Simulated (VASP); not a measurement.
Set up this calculation in VASP 6.6.1, as the native input.

- Task: relaxation of cell and atoms
- Functional: PBE
- Potentials or basis: VASP PAW PBE potentials, release 64 (P, N)
- Cutoff: 600 eV
- k mesh: 6 × 6 × 6
- Occupations: gaussian, width 0.1 eV
- Spin: no spin polarisation
- Dipole correction: no
- Further INCAR settings: ALGO = Normal; EDIFF = 1e-07; IBRION = 2; EDIFFG = -0.04; NSW = 90; ISIF = 3

The structure of P3N2 lies in POSCAR:

```
P3N2
1.0
    2.7697445294      1.5991127496      5.0413509778
   -2.7697445294      1.5991127496      5.0413509778
    0.0000000000     -3.1982254994      5.0413509778
P N
6 4
Direct
    0.0562500000      0.4437500000      0.7500000000
    0.7500000000      0.0562500000      0.4437500000
    0.4437500000      0.7500000000      0.0562500000
    0.9437500000      0.5562500000      0.2500000000
    0.2500000000      0.9437500000      0.5562500000
    0.5562500000      0.2500000000      0.9437500000
    0.8521800000      0.8521800000      0.8521800000
    0.6478200000      0.6478200000      0.6478200000
    0.1478200000      0.1478200000      0.1478200000
    0.3521800000      0.3521800000      0.3521800000
```

The input as run:

INCAR

```
  ALGO = Normal
  EDIFF = 1E-7
  EDIFFG = -0.04
  ENCUT = 600
  GGA = PE
  IBRION = 2
  ISIF = 3
  ISMEAR = 0
  LASPH = T
  LCHARG = F
  LREAL = F
  LWAVE = F
  NELM = 100
  NSW = 90
  PREC = Accurate
  SIGMA = 0.1
```

KPOINTS

```
k-points
0
Gamma
  6 6 6
```

Potentials or basis: VASP PAW PBE potentials, release 64 (P, N).

Run with:

```sh
$ cat potpaw_PBE.64/P/POTCAR potpaw_PBE.64/N/POTCAR > POTCAR
$ mpirun -np 1 vasp_std > vasp.out
```

Results of the run:

The relaxed volume is 10.32 Å³/atom, the relaxed cell is a = 4.722 Å, b = 4.722 Å, c = 4.722 Å, α = 83.18°, β = 83.18°, γ = 83.18° and the space group after relaxing (to 0.1 Å) is R-3m (No. 166). The energy gained by relaxing is 1087.6 meV/atom. The ionic steps are 54 and the pressure after relaxing is 0.1 GPa. The largest force after relaxing is 0.030 eV/Å. The band gap on the k mesh is zero (bands 25 and 26 overlap by 3.12 eV).

Caveat: the volume moved by over 15 % at a fixed basis, so the end points are rough.

It took 51 min on 1 thread of Intel(R) Xeon(R) 6975P-C (Granite Rapids) (shared host), peak memory 0.43 GiB.
